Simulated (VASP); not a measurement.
# ZrB2 (P6/mmm) in VASP: notebook, part 2 of 2

VASP 6.6.1. Earlier steps stand in the parts before.

**3. Single point, PBEsol (9.27 Å³/atom)**

File INCAR:

```
  PREC = Accurate
  ENCUT = 520
  EDIFF = 1E-6
  ISMEAR = 0
  SIGMA = 0.15
  LREAL = F
  LASPH = T
  NELM = 100
  ALGO = Normal
  ISIF = 2
  LWAVE = F
  LCHARG = F
  GGA = PS
  NBANDS = 16
```

File KPOINTS:

```
Automatic mesh
0
Gamma
  18 18 12
```

File POSCAR:

```
ZrB2
1.0
    2.9467149646      0.0000000000      0.0000000000
   -1.4733574823      2.5519300170      0.0000000000
    0.0000000000      0.0000000000      3.6978326091
Zr B
1 2
Direct
    0.0000000000      0.0000000000      0.0000000000
    0.3333333333      0.6666666667      0.5000000000
    0.6666666667      0.3333333333      0.5000000000
```

Potentials or basis: VASP PAW PBE potentials, release 64 (Zr_sv, B).

Started as:

```bash
> cat potpaw_PBE.64/Zr_sv/POTCAR potpaw_PBE.64/B/POTCAR > POTCAR
> mpirun -np 1 vasp_std > vasp.out
```

OUTCAR:

```text
PREC = Accurate
   ENCUT = 520
   EDIFF = 1E-6
   ISMEAR = 0
   LREAL = F
   LASPH = T
   NELM = 100
   ISIF = 2
   GGA = PS

 ion  position               nearest neighbor table
   1  0.000  0.000  0.000-   2 2.51   3 2.51   2 2.51   3 2.51   2 2.51   2 2.51   3 2.51   3 2.51
                             3 2.51   3 2.51   2 2.51   2 2.51
   2  0.333  0.667  0.500-   3 1.70   3 1.70   3 1.70   1 2.51   1 2.51   1 2.51   1 2.51   1 2.51
                             1 2.51
   3  0.667  0.333  0.500-   2 1.70   2 1.70   2 1.70   1 2.51   1 2.51   1 2.51   1 2.51   1 2.51
                             1 2.51

  LATTYP: Found a hexagonal cell.
 ALAT       =     2.9467149646
 C/A-ratio  =     1.2549000000

  Lattice vectors:

 A1 = (   2.9467149646,   0.0000000000,   0.0000000000)
 A2 = (  -1.4733574823,   2.5519300170,   0.0000000000)
 A3 = (   0.0000000000,   0.0000000000,   3.6978326091)

Analysis of symmetry for initial positions (statically):
=====================================================================
 Subroutine PRICEL returns:
 Original cell was already a primitive cell.

 Routine SETGRP: Setting up the symmetry group for a
[... 172 lines left out ...]

 val. band max:       11.2242611866   @ k =   0.0000   0.0000   0.5000
 cond. band min:      11.4258795199   @ k =   0.3889   0.2222   0.0000
 fundamental gap:      0.2016183333
 Fermi energy:        11.4013946555

 k-point     1 :       0.0000    0.0000    0.0000
  band No.  band energies     occupation
      1     -36.9094      2.00000
      2     -15.2448      2.00000
      3     -14.1928      2.00000
      4     -14.1928      2.00000
      5      -1.7562      2.00000
      6       8.3617      2.00000
[... 433 lines left out ...]
      3     -14.8912      2.00000
      4     -14.7016      2.00000
      5       1.9713      2.00000
      6       3.7761      2.00000
[... 8 lines left out ...]
     15      21.8595      0.00000
     16      21.9566      0.00000

 [... further k-points ...]

------------------------ aborting loop because EDIFF is reached ----------------------------------------

  FORCE on cell =-STRESS in cart. coord.  units (eV):
  Direction    XX          YY          ZZ          XY          YZ          ZX
  --------------------------------------------------------------------------------------
  -------------------------------------------------------------------------------------
  Total        7.7070822      7.7070822     -1.0051938      0.0000000     -0.0000000      0.0000000
  in kB      444.0648868    444.0648868    -57.9170228      0.0000000     -0.0000000      0.0000000
  external PRESSURE =     276.7375836 kB  Pullay stress =       0.0000000 kB

 VOLUME and BASIS-vectors are now :
 -----------------------------------------------------------------------------
  energy-cutoff  :      520.00
  volume of cell :       27.81
      direct lattice vectors                 reciprocal lattice vectors
     2.946714965  0.000000000  0.000000000     0.339360953  0.195930138  0.000000000
    -1.473357482  2.551930017  0.000000000     0.000000000  0.391860276  0.000000000
     0.000000000  0.000000000  3.697832609     0.000000000  0.000000000  0.270428682

 POSITION                                       TOTAL-FORCE (eV/Angst)
 -----------------------------------------------------------------------------------
      0.00000      0.00000      0.00000        -0.000000      0.000000      0.000000
     -0.00000      1.70129      1.84892        -0.000000      0.000000      0.000000
      1.47336      0.85064      1.84892         0.000000      0.000000     -0.000000
 -----------------------------------------------------------------------------------
    total drift:                               -0.000000      0.000000      0.000000

  FREE ENERGIE OF THE ION-ELECTRON SYSTEM (eV)
  ---------------------------------------------------
  free  energy   TOTEN  =       -25.8578898803 eV

  energy  without entropy=      -25.8560874720  energy(sigma->0) =      -25.85698868
```

OSZICAR:

```text
N       E                     dE             d eps       ncg     rms          rms(c)
DAV:   1     0.102927976736E+03    0.10293E+03   -0.98524E+03  8296   0.114E+03
DAV:   2    -0.251276931790E+02   -0.12806E+03   -0.12285E+03 10864   0.296E+02
DAV:   3    -0.291135069275E+02   -0.39858E+01   -0.39691E+01 12480   0.448E+01
DAV:   4    -0.291657034401E+02   -0.52197E-01   -0.52180E-01 10160   0.483E+00
DAV:   5    -0.291667523424E+02   -0.10489E-02   -0.10489E-02 12472   0.457E-01    0.252E+01
DAV:   6    -0.258927050161E+02    0.32740E+01   -0.74324E+00 10784   0.184E+01    0.107E+01
DAV:   7    -0.258603385447E+02    0.32366E-01   -0.57413E-01 11288   0.495E+00    0.455E+00
DAV:   8    -0.258627914363E+02   -0.24529E-02   -0.11444E-01 10376   0.260E+00    0.350E-01
DAV:   9    -0.258582569488E+02    0.45345E-02   -0.20020E-02 10344   0.104E+00    0.199E-01
DAV:  10    -0.258579385561E+02    0.31839E-03   -0.24636E-03  9696   0.467E-01    0.681E-02
DAV:  11    -0.258578918518E+02    0.46704E-04   -0.19561E-04 10240   0.124E-01    0.122E-02
DAV:  12    -0.258578899555E+02    0.18964E-05   -0.70027E-06 10312   0.228E-02    0.768E-03
DAV:  13    -0.258578898803E+02    0.75128E-07   -0.82590E-07  6736   0.898E-03
   1 F= -.25857890E+02 E0= -.25856989E+02  d E =-.180241E-02
```

It took 40 s on 1 thread of Intel Xeon 6975P-C (Granite Rapids), shared host; peak memory 0.23 GiB.

Results:

| Item | Value |
| --- | --- |
| Free energy | -25.8579 eV |
| Pressure | 27.7 GPa |
| Band gap on the k mesh | zero (bands 9 and 10 overlap by 1.10 eV) |

Caveat: the stress differs along the axes, from -6 to 44 GPa; the PAW data sets were made with another functional, which shifts forces and pressure a little.

**4. Single point, PBEsol (9.27 Å³/atom)**

File INCAR:

```
PREC     = Accurate       # precision mode
ENCUT    = 520            # plane-wave cutoff, eV
EDIFF    = 1E-6           # SCF threshold, eV
ISMEAR   = 0              # smearing method
SIGMA    = 0.15           # smearing width, eV
LREAL    = False          # projectors in reciprocal space
LASPH    = True           # aspherical terms in the spheres
NELM     = 60             # most SCF steps
ALGO     = Normal         # electronic algorithm
ISIF     = 2              # what is computed and relaxed
LWAVE    = False          # write WAVECAR
LCHARG   = True           # write CHGCAR
GGA      = PS             # functional
LELF     = True           # ELF
LVHAR    = True         
NBANDS   = 16             # bands
```

KPOINTS is that of step 3.

File POSCAR:

```
ZrB2
1.0
    3.0683079337      0.0000000000      0.0000000000
   -1.5341539669      2.6572326172      0.0000000000
    0.0000000000      0.0000000000      3.4105594104
Zr B
1 2
Direct
    0.0000000000      0.0000000000      0.0000000000
    0.3333333333      0.6666666667      0.5000000000
    0.6666666667      0.3333333333      0.5000000000
```

Started as:

```bash
> cat potpaw_PBE.64/Zr_sv/POTCAR potpaw_PBE.64/B/POTCAR > POTCAR
> mpirun -np 1 vasp_std > vasp.out
```

Run time: 37 s. Hardware: 1 thread of Intel Xeon 6975P-C (Granite Rapids), shared host; peak memory 0.23 GiB.

It converged, with:

| Quantity | Value |
| --- | --- |
| Free energy | -26.2226 eV |
| Pressure | 25.0 GPa |
| Band gap on the k mesh | zero (bands 9 and 10 overlap by 1.36 eV) |

Stress tensor (GPa, compression positive):
```
25.57  0.00  0.00
 0.00 25.57  0.00
 0.00  0.00 23.98
```

Levels at points of the mesh, in eV from the Fermi level:
```
           k point  band 7  band 8  band 9  band 10  band 11  band 12
(0.00, 0.00, 0.00)   -2.88   -2.88   -2.25     3.84     3.84     4.72
(0.50, 0.00, 0.00)   -4.27   -3.17   -3.04     2.44     2.56     5.58
(0.00, 0.00, 0.50)   -1.02   -1.02    0.29     0.29     0.82     0.82
(0.50, 0.00, 0.50)   -5.01   -4.51   -1.73     4.29     4.59     6.04
```

Caveat: the cell stands under pressure; the PAW data sets were made with another functional, which shifts forces and pressure a little.

**5. Single point, PBEsol (9.27 Å³/atom)**

File INCAR:

```
  ALGO = Normal
  EDIFF = 1E-6
  ENCUT = 520
  GGA = PS
  ISIF = 2
  ISMEAR = 0
  LASPH = T
  LCHARG = F
  LREAL = F
  LWAVE = F
  NBANDS = 16
  NELM = 80
  PREC = Accurate
  SIGMA = 0.15
```

File KPOINTS:

```
k-points
0
Gamma
  18 18 12
```

File POSCAR:

```
ZrB2
1.0
    3.1949882224      0.0000000000      0.0000000000
   -1.5974941112      2.7669409654      0.0000000000
    0.0000000000      0.0000000000      3.1454659050
Zr B
1 2
Direct
    0.0000000000      0.0000000000      0.0000000000
    0.3333333333      0.6666666667      0.5000000000
    0.6666666667      0.3333333333      0.5000000000
```

Started as:

```bash
> cat potpaw_PBE.64/Zr_sv/POTCAR potpaw_PBE.64/B/POTCAR > POTCAR
> mpirun -np 1 vasp_std > vasp.out
```

Run time: 27 s. Hardware: 1 thread of Intel Xeon 6975P-C (Granite Rapids), shared host; peak memory 0.23 GiB.

It converged, with:

```
Free energy            : -25.9173 eV
Pressure               : 24.9 GPa
Band gap on the k mesh : zero (bands 9 and 10 overlap by 1.37 eV)
```

Stress tensor (GPa, compression positive):
```
10.31  0.00  0.00
 0.00 10.31  0.00
 0.00  0.00 54.13
```

Levels at points of the mesh, in eV from the Fermi level:
| k point | band 6 | band 7 | band 8 | band 9 | band 10 | band 11 | band 12 | band 13 |
| --- | --- | --- | --- | --- | --- | --- | --- | --- |
| (0.00, 0.00, 0.00) | -3.59 | -3.59 | -2.50 | -0.99 | 3.93 | 4.08 | 4.08 | 4.96 |
| (0.50, 0.00, 0.00) | -8.27 | -3.14 | -3.07 | -3.00 | 3.06 | 3.16 | 4.65 | 5.29 |
| (0.00, 0.00, 0.50) | -7.09 | -1.32 | -1.32 | -0.71 | -0.71 | 0.91 | 0.91 | 4.21 |
| (0.50, 0.00, 0.50) | -6.41 | -5.37 | -4.44 | -1.83 | 4.48 | 5.56 | 5.96 | 8.00 |

Caveat: the stress differs along the axes, from 10 to 54 GPa; the PAW data sets were made with another functional, which shifts forces and pressure a little.

**6. Single point, PBEsol (9.67 Å³/atom)**

This run uses another cell than the first one, of 9.67 Å³/atom.

File INCAR:

```
SYSTEM = ZrB2
PREC     = Accurate       ! precision mode
ENCUT    = 520            ! plane-wave cutoff, eV
EDIFF    = 1E-6           ! SCF threshold, eV
ISMEAR   = 0              ! smearing method
SIGMA    = 0.15           ! smearing width, eV
LREAL    = .False.        ! projectors in reciprocal space
LASPH    = .True.         ! aspherical terms in the spheres
NELM     = 100            ! most SCF steps
ALGO     = Normal         ! electronic algorithm
ISIF     = 2              ! what is computed and relaxed
LWAVE    = .False.        ! write WAVECAR
LCHARG   = .False.        ! write CHGCAR
GGA      = PS             ! functional
NBANDS   = 16             ! bands
```

File KPOINTS:

```
Automatic mesh
0
Gamma
  18 18 12
  0 0 0
```

File POSCAR:

```
ZrB2
1.0
    3.3067767213      0.0000000000      0.0000000000
   -1.6533883607      2.8637526453      0.0000000000
    0.0000000000      0.0000000000      3.0640593100
Zr B
1 2
Direct
    0.0000000000      0.0000000000      0.0000000000
    0.3333333333      0.6666666667      0.5000000000
    0.6666666667      0.3333333333      0.5000000000
```

Potentials or basis: VASP PAW PBE potentials, release 64 (Zr_sv, B).

Started as:

```bash
> cat potpaw_PBE.64/Zr_sv/POTCAR potpaw_PBE.64/B/POTCAR > POTCAR
> mpirun -np 1 vasp_std > vasp.out
```

Run time: 44 s. Hardware: 1 thread of Intel Xeon 6975P-C (Granite Rapids), shared host; peak memory 0.24 GiB.

The run converged. Its results:

```yaml
Free_energy: -25.6734 eV
Pressure: 11.8 GPa
Band_gap_on_the_k_mesh: zero (bands 9 and 10 overlap by 1.81 eV)
```

Stress tensor (GPa, compression positive):
```
-8.84  0.00  0.00
 0.00 -8.84  0.00
 0.00  0.00 53.23
```

Levels at points of the mesh, in eV from the Fermi level:
```
           k point  band 6  band 7  band 8  band 9  band 10  band 11  band 12  band 13
(0.00, 0.00, 0.00)   -3.78   -3.78   -2.24   -0.33     2.93     4.10     4.10     4.58
(0.50, 0.00, 0.00)   -8.22   -3.07   -2.89   -2.24     3.26     3.53     3.92     4.51
(0.00, 0.00, 0.50)   -6.89   -1.34   -1.34   -1.09    -1.09     0.93     0.93     3.65
(0.50, 0.00, 0.50)   -6.09   -5.29   -4.25   -2.04     4.21     5.06     6.14     7.73
```

Caveat: the stress differs along the axes, from -9 to 53 GPa; the PAW data sets were made with another functional, which shifts forces and pressure a little.

**7. The runs side by side**

```tsv
cell	gap on the mesh (eV)	pressure (GPa)
a = 3.260, b = 3.260, c = 3.021 Å, angles 90.0, 90.0, 120.0°, 3 atoms	none	25.5
a = 2.947, b = 2.947, c = 3.698 Å, angles 90.0, 90.0, 120.0°, 3 atoms	none	27.7
a = 3.068, b = 3.068, c = 3.411 Å, angles 90.0, 90.0, 120.0°, 3 atoms	none	25.0
a = 3.195, b = 3.195, c = 3.145 Å, angles 90.0, 90.0, 120.0°, 3 atoms	none	24.9
a = 3.307, b = 3.307, c = 3.064 Å, angles 90.0, 90.0, 120.0°, 3 atoms	none	11.8
```

Alike in all rows: task single point; level PBEsol; potentials or basis VASP PAW PBE potentials, release 64 (Zr_sv, B); no spin polarisation; k mesh 18 × 18 × 12; cutoff (eV) 520; smearing gaussian 0.15 eV.

Caveats: the PAW data sets were made with another functional, which shifts forces and pressure a little; the stress differs along the axes, from 4 to 69 GPa (at least some runs); the stress differs along the axes, from -6 to 44 GPa (at least some runs); the cell stands under pressure (at least some runs); the stress differs along the axes, from 10 to 54 GPa (at least some runs); the stress differs along the axes, from -9 to 53 GPa (at least some runs).

Total energies depend on the potentials used, so only differences within one code and one set of settings carry meaning.

The gap in the log of VASP goes by the Fermi energy; the results here count the filled bands.